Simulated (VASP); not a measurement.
# Si (Fd-3m) in VASP: further runs

The runs below take Si through relaxation of cell and atoms, single point, with LDA.

All numbers are computed with VASP 6.6.1; they aren't measurements. Logs are shortened: lines on timing, memory, paths and dates and some standing lists are left out, and cuts for length are marked.

## (1) The cell of the first run

The structure is cubic, space group Fd-3m (No. 227). Conventional cell: a = 5.402 Å, b = 5.402 Å, c = 5.402 Å, α = 90.00°, β = 90.00°, γ = 90.00°. Si (site symmetry -43m) has 4 Si at 2.34 Å within 3.1 Å.

## (2) Relaxation of cell and atoms, LDA

The input, INCAR:

```
PREC = Accurate ; ENCUT = 500
EDIFF = 1E-7 ; ISMEAR = 0
SIGMA = 0.02 ; LREAL = F
LASPH = T ; NELM = 120
ALGO = Normal ; ISIF = 3
LWAVE = F ; LCHARG = F
GGA = CA ; IBRION = 2
NSW = 100 ; EDIFFG = -0.005
GGA_COMPAT = F ; NELMIN = 4
```

The input, KPOINTS:

```
regular mesh
0
Gamma
  12 12 12
```

The input, POSCAR:

```
Si
1.0
    0.0000000000      2.7009711366      2.7009711366
    2.7009711366      0.0000000000      2.7009711366
    2.7009711366      2.7009711366      0.0000000000
Si
2
Direct
    0.7500000000      0.7500000000      0.7500000000
    0.5000000000      0.5000000000      0.5000000000
```

Potentials or basis: VASP PAW LDA potentials, release 64 (Si).

On the command line:

```sh
$ cat potpaw_LDA.64/Si/POTCAR > POTCAR
$ mpirun -np 1 vasp_std > vasp.out
```

OUTCAR:

```text
PREC = Accurate
   ENCUT = 500
   EDIFF = 1E-7
   ISMEAR = 0
   LREAL = F
   LASPH = T
   NELM = 120
   ISIF = 3
   GGA = CA
   IBRION = 2
   NSW = 100
   EDIFFG = -0.005
   NELMIN = 4

 ion  position               nearest neighbor table
   1  0.750  0.750  0.750-   2 2.34   2 2.34   2 2.34   2 2.34
   2  0.500  0.500  0.500-   1 2.34   1 2.34   1 2.34   1 2.34

  LATTYP: Found a face centered cubic cell.
 ALAT       =     5.4019422732

  Lattice vectors:

 A1 = (   0.0000000000,   2.7009711366,   2.7009711366)
 A2 = (   2.7009711366,   0.0000000000,   2.7009711366)
 A3 = (   2.7009711366,   2.7009711366,   0.0000000000)

Analysis of symmetry for initial positions (statically):
=====================================================================
 Subroutine PRICEL returns:
 Original cell was already a primitive cell.

 Routine SETGRP: Setting up the symmetry group for a
 face centered cubic supercell.

 Subroutine GETGRP returns: Found 48 space group operations
 (whereof 24 operations were pure point group operations)
 out of a pool of 48 trial point group operations.

The static configuration has the point symmetry T_d .
 The point group associated with its full space group is O_h .

Analysis of symmetry for dynamics (positions and initial velocities):
=====================================================================
 Subroutine PRICEL returns:
 Original cell was already a primitive cell.

 Routine SETGRP: Setting up the symmetry group for a
 face centered cubic supercell.

 Subroutine GETGRP returns: Found 48 space group operations
 (whereof 24 operations were pure point group operations)
 out of a pool of 48 trial point group operations.

The dynamic configuration has the point symmetry T_d .
 The point group associated with its full space group is O_h .

 Subroutine INISYM returns: Found 48 space group operations
 (whereof 24 operations are pure point group operations),
 and found     1 'primitive' translations

----------------------------------------------------------------------------------------

                                     Primitive cell

  volume of cell :      39.4085

  direct lattice vectors                    reciprocal lattice vectors
     0.000000000  2.700971137  2.700971137    -0.185118602  0.185118602  0.185118602
     2.700971137  0.000000000  2.700971137     0.185118602 -0.185118602  0.185118602
[... 147 lines left out ...]
 -----------------------------------------------------------------------------
  energy-cutoff  :      500.00
  volume of cell :       39.41
      direct lattice vectors                 reciprocal lattice vectors
     0.000000000  2.700971137  2.700971137    -0.185118602  0.185118602  0.185118602
     2.700971137  0.000000000  2.700971137     0.185118602 -0.185118602  0.185118602
     2.700971137  2.700971137  0.000000000     0.185118602  0.185118602 -0.185118602

 POSITION                                       TOTAL-FORCE (eV/Angst)
 -----------------------------------------------------------------------------------
      4.05146      4.05146      4.05146         0.000000     -0.000000      0.000000
      2.70097      2.70097      2.70097        -0.000000      0.000000     -0.000000
 -----------------------------------------------------------------------------------
    total drift:                                0.000000      0.000000     -0.000000

  FREE ENERGIE OF THE ION-ELECTRON SYSTEM (eV)
  ---------------------------------------------------
  free  energy   TOTEN  =       -11.9197022016 eV

  energy  without entropy=      -11.9197022016  energy(sigma->0) =      -11.91970220

--------------------------------------- Ionic step        2  -------------------------------------------

 number of electron       8.0000001 magnetization

 Free energy of the ion-electron system (eV)
  ---------------------------------------------------
  ext. energy  EPLUGINS =         0.00000000
  ---------------------------------------------------
  free energy    TOTEN  =       -11.91970333 eV

  energy without entropy =      -11.91970333  energy(sigma->0) =      -11.91970333

 E-fermi :   6.0096     XC(G=0):  -9.6626

 val. band max:        5.9246329894   @ k =   0.0000   0.0000   0.0000
 cond. band min:       6.3680636124   @ k =   0.4167   0.4167   0.0000
 fundamental gap:      0.4434306231
 Fermi energy:         6.0096160564

 k-point     1 :       0.0000    0.0000    0.0000
  band No.  band energies     occupation
      1      -6.1362      2.00000
      2       5.9246      2.00000
      3       5.9246      2.00000
      4       5.9246      2.00000
      5       8.4552      0.00000
      6       8.4552      0.00000
      7       8.4552      0.00000
      8       9.3073      0.00000
[... 243 lines left out ...]
 k-point    24 :      -0.4167    0.1667    0.0000
  band No.  band energies     occupation
      1      -3.4840      2.00000
      2      -0.9167      2.00000
      3       2.8812      2.00000
      4       4.3131      2.00000
      5       8.0326      0.00000
      6       9.9415      0.00000
      7      10.2813      0.00000
      8      13.8548      0.00000

 [... further k-points ...]

------------------------ aborting loop because EDIFF is reached ----------------------------------------

  FORCE on cell =-STRESS in cart. coord.  units (eV):
  Direction    XX          YY          ZZ          XY          YZ          ZX
  --------------------------------------------------------------------------------------
  -------------------------------------------------------------------------------------
  Total       -0.0085846     -0.0085846     -0.0085846     -0.0000000     -0.0000000     -0.0000000
  in kB       -0.3487221     -0.3487221     -0.3487221     -0.0000000     -0.0000000     -0.0000000
  external PRESSURE =      -0.3487221 kB  Pullay stress =       0.0000000 kB

 VOLUME and BASIS-vectors are now :
 -----------------------------------------------------------------------------
  energy-cutoff  :      500.00
  volume of cell :       39.44
      direct lattice vectors                 reciprocal lattice vectors
     0.000000000  2.701722889  2.701722889    -0.185067093  0.185067093  0.185067093
     2.701722889 -0.000000000  2.701722889     0.185067093 -0.185067093  0.185067093
     2.701722889  2.701722889  0.000000000     0.185067093  0.185067093 -0.185067093

 POSITION                                       TOTAL-FORCE (eV/Angst)
 -----------------------------------------------------------------------------------
      4.05258      4.05258      4.05258         0.000000     -0.000000      0.000000
      2.70172      2.70172      2.70172        -0.000000      0.000000     -0.000000
 -----------------------------------------------------------------------------------
    total drift:                                0.000000      0.000000     -0.000000

  FREE ENERGIE OF THE ION-ELECTRON SYSTEM (eV)
  ---------------------------------------------------
  free  energy   TOTEN  =       -11.9197033270 eV

  energy  without entropy=      -11.9197033270  energy(sigma->0) =      -11.91970333

 reached required accuracy - stopping structural energy minimisation
```

CONTCAR:

```text
Si
   1.00000000000000
     0.0000000000000000    2.7017228893534235    2.7017228893534235
     2.7017228893534235   -0.0000000000000000    2.7017228893534235
     2.7017228893534235    2.7017228893534235    0.0000000000000000
  Si
     2
Direct
     0.7500000000000000    0.7500000000000000    0.7500000000000000
     0.5000000000000000    0.5000000000000000    0.5000000000000000

  0.00000000E+00  0.00000000E+00  0.00000000E+00
  0.00000000E+00  0.00000000E+00  0.00000000E+00
```

Wall time 15 s (1 thread of Intel Xeon (Emerald Rapids), shared host); peak memory 0.14 GiB.

What came out:

```yaml
Free_energy: -11.9197 eV
Relaxed_volume: 19.72 Å³/atom
Relaxed_cell: a = 3.821 Å, b = 3.821 Å, c = 3.821 Å, α = 60.00°, β = 60.00°, γ = 60.00°
Space_group_after_relaxing_to_0.1_Å: Fd-3m (No. 227)
Energy_gained_by_relaxing: 0.0 meV/atom
Ionic_steps: 2
Pressure_after_relaxing: 0.0 GPa
Band_gap_on_the_k_mesh: 0.44 eV (least direct gap 2.53 eV)
```

Final structure:
```
CELL_PARAMETERS angstrom
0.00000 2.70172 2.70172
2.70172 0.00000 2.70172
2.70172 2.70172 0.00000
ATOMIC_POSITIONS crystal
Si 0.75000 0.75000 0.75000
Si 0.50000 0.50000 0.50000
```

## (3) Single point, LDA

The input, INCAR:

```
SYSTEM = Si
  PREC = Accurate
  ENCUT = 500
  EDIFF = 1E-6
  ISMEAR = 0
  SIGMA = 0.02
  LREAL = .FALSE.
  LASPH = .TRUE.
  NELM = 120
  ALGO = Normal
  ISIF = 2
  LWAVE = .FALSE.
  LCHARG = .FALSE.
  NBANDS = 11
  GGA_COMPAT = .FALSE.
```

The input, KPOINTS:

```
regular mesh
0
G
  8 8 8
  0 0 0
```

The input, POSCAR:

```
Si
1.0
    0.0000000000      2.7009720625      2.7009720625
    2.7009720625      0.0000000000      2.7009720625
    2.7009720625      2.7009720625      0.0000000000
Si
2
Direct
    0.7500000000      0.7500000000      0.7500000000
    0.5000000000      0.5000000000      0.5000000000
```

Potentials or basis: VASP PAW LDA potentials, release 64 (Si).

On the command line:

```sh
$ cat potpaw_LDA.64/Si/POTCAR > POTCAR
$ mpirun -np 1 vasp_std > vasp.out
```

Wall time 9.2 s (1 thread of Intel Xeon (Emerald Rapids), shared host); peak memory 0.13 GiB.

It converged, with:

* Free energy: -11.9155 eV
* Pressure: 0.1 GPa
* Band gap on the k mesh: 0.49 eV (least direct gap 2.53 eV)

Levels at points of the mesh, in eV from the valence-band top:
```csv
k point,band 2,band 3,band 4,band 5,band 6,band 7
"(0.00, 0.00, 0.00)",0.00,0.00,0.00,2.53,2.53,2.53
"(0.50, 0.00, 0.00)",-7.07,-1.21,-1.21,1.49,3.28,3.28
"(0.50, 0.50, 0.00)",-7.87,-2.90,-2.90,0.57,0.57,10.11
```
